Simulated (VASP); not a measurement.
# Nb: relaxation of cell and atoms with PBE

The system is Nb.

```
CELL_PARAMETERS angstrom
2.86838 0.00000 0.00000
-1.43419 2.48409 0.00000
0.00000 0.00000 5.23944
ATOMIC_POSITIONS crystal
Nb 0.33333 0.66667 0.25000
Nb 0.66667 0.33333 0.75000
```

This isn't the form of Nb at room conditions, which is bcc.

```yaml
Program: VASP 6.6.1
Task: relaxation of cell and atoms
Functional: PBE
Potentials_or_basis: VASP PAW PBE potentials, release 64 (Nb_sv)
Cutoff: 600 eV
k_mesh: 16 × 16 × 9
Occupations: fermi-dirac, width 0.05 eV
Spin: no spin polarisation
Dipole_correction: no
Further_INCAR_settings: ALGO = Normal; EDIFF = 1e-07; IBRION = 2; EDIFFG = -0.005; NSW = 45; ISIF = 3
```

| Quantity | Value |
| --- | --- |
| Relaxed volume | 18.63 Å³/atom |
| Relaxed cell | a = 2.867 Å, b = 2.867 Å, c = 5.236 Å, α = 90.00°, β = 90.00°, γ = 120.00° |
| Space group after relaxing (to 0.1 Å) | P6_3/mmc (No. 194) |
| Energy gained by relaxing | 0.0 meV/atom |
| Ionic steps | 3 |
| Pressure after relaxing | 0.0 GPa |
| Band gap on the k mesh | zero (bands 13 and 14 overlap by 2.39 eV) |

Final structure:
```
CELL_PARAMETERS angstrom
2.86666 0.00000 0.00000
-1.43333 2.48260 0.00000
0.00000 0.00000 5.23614
ATOMIC_POSITIONS crystal
Nb 0.33333 0.66667 0.25000
Nb 0.66667 0.33333 0.75000
```

Levels at points of the mesh, in eV from the Fermi level:
| k point | band 9 | band 10 | band 11 | band 12 | band 13 | band 14 | band 15 | band 16 | band 17 |
| --- | --- | --- | --- | --- | --- | --- | --- | --- | --- |
| (0.00, 0.00, 0.00) | -6.22 | -3.90 | -0.98 | 0.32 | 0.32 | 0.43 | 0.76 | 0.76 | 2.57 |
| (0.50, 0.00, 0.00) | -3.62 | -3.30 | -3.25 | -0.53 | 0.26 | 0.37 | 0.73 | 4.43 | 5.47 |

It took 2.7 min on 1 thread of AMD EPYC 9R45 96-Core Processor (Zen 5), on a shared host, peak memory 0.21 GiB.
